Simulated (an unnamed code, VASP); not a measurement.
# One calculation of Zr, two programs

INCAR

```
PREC     = Accurate       # precision mode
ENCUT    = 600            # plane-wave cutoff, eV
EDIFF    = 1E-7           # SCF threshold, eV
ISMEAR   = 0              # smearing method
SIGMA    = 0.1            # smearing width, eV
LREAL    = False          # projectors in reciprocal space
LASPH    = True           # aspherical terms in the spheres
NELM     = 100            # most SCF steps
ALGO     = Fast           # electronic algorithm
ISIF     = 3              # what is computed and relaxed
LWAVE    = False          # write WAVECAR
LCHARG   = False          # write CHGCAR
GGA      = PE             # functional
IBRION   = 2              # ionic algorithm
NSW      = 80             # ionic steps
EDIFFG   = -0.05          # ionic threshold
```

Contents of KPOINTS:

```
Automatic mesh
0
Gamma
  6 6 4
```

Contents of POSCAR:

```
Zr
1.0
    3.4509329429      0.0000000000      0.0000000000
   -1.7254664714      2.9885955953      0.0000000000
    0.0000000000      0.0000000000      5.3550513245
Zr
2
Direct
    0.3333333333      0.6666666667      0.2500000000
    0.6666666667      0.3333333333      0.7500000000
```

Input for the unnamed code:

```yaml
crystal:
  lattice:
    - [3.4509329429, 0.0, 0.0]
    - [-1.7254664714, 2.9885955953, 0.0]
    - [0.0, 0.0, 5.3550513245]
  atoms:
    - { symbol: Zr, position: [0.3333333333, 0.6666666667, 0.25] }
    - { symbol: Zr, position: [0.6666666667, 0.3333333333, 0.75] }
basis:
  ecutwfc: 420
kpoints:
  mp_grid: { grid: [6, 6, 4] }
hamiltonian:
  xc: pbe
scf:
  occupations: { method: gaussian, width: 0.1 }
output:
  forces: true
  stress: true
  eigenvalues: true
relax:
  adjacent_minimum: "off"
  f_tol: 0.05
  max_steps: 60
  cell: { stress_tol: 0.5 }
```

Alike in both runs: task relaxation of cell and atoms; functional PBE; k mesh 6 × 6 × 4; occupations gaussian, width 0.1 eV; no spin polarisation.

```csv
,VASP,unnamed code
version,VASP 6.6.1,unnamed code
potentials or method,"VASP PAW PBE potentials, release 64 (Zr_sv), cutoff 600 eV","scalar-relativistic, plane waves, PAW"
valence electrons in the cell,24,24
```

The unnamed code gave:

* gap on the k mesh at the Fermi level, each at its own relaxed structure (eV): none
* relaxed volume (Å³/atom): 23.35
* relaxed cell length with the largest relative difference (Å): 5.195

Estimate VASP's values.

gap on the k mesh at the Fermi level, each at its own relaxed structure (eV): none; relaxed volume (Å³/atom): 23.34; relaxed cell length with the largest relative difference (Å): 5.190.

A gap of «none» marks a metal or a gap that the smearing closes.

Noted on VASP's run: the volume moved by over 15 %.
